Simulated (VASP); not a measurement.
Wanted: the native input for a VASP 6.6.1 run.

```
Task                   : single point
Functional             : PBEsol
Potentials or basis    : VASP PAW PBE potentials, release 64 (Se)
Cutoff                 : 500 eV
k mesh                 : 5 × 5 × 4
Occupations            : gaussian, width 0.01 eV
Spin                   : no spin polarisation
Dipole correction      : no
Further INCAR settings : ALGO = Normal; EDIFF = 1e-06; NBANDS = 16
```

The structure of Se lies in POSCAR:

```
Se
1.0
    4.4236565890      0.0000000000      0.0000000000
   -2.2118282945      3.8309988641      0.0000000000
    0.0000000000      0.0000000000      5.0187864228
Se
3
Direct
    0.2254000000      0.0000000000      0.3333333333
    0.0000000000      0.2254000000      0.6666666667
    0.7746000000      0.7746000000      0.0000000000
```

One way to write it, as run:

INCAR

```
  PREC = Accurate
  ENCUT = 500
  EDIFF = 1E-6
  ISMEAR = 0
  SIGMA = 0.01
  LREAL = F
  LASPH = T
  NELM = 120
  ALGO = Normal
  ISIF = 2
  LWAVE = F
  LCHARG = F
  GGA = PS
  NBANDS = 16
  GGA_COMPAT = F
```

KPOINTS

```
regular mesh
0
Gamma
  5 5 4
```

Potentials or basis: VASP PAW PBE potentials, release 64 (Se).

Command:

```console
$ cat potpaw_PBE.64/Se/POTCAR > POTCAR
$ mpirun -np 1 vasp_std > vasp.out
```

It gave:

| Item | Value |
| --- | --- |
| Pressure | -1.7 GPa |
| Largest force | 0.060 eV/Å |
| Band gap on the k mesh | 1.19 eV (least direct gap 1.25 eV) |

Caveat: the PAW data sets were made with another functional, which shifts forces and pressure a little.

Run time: 23 s on 1 thread of Intel Xeon 8481C (shared host), peak memory 0.19 GiB.
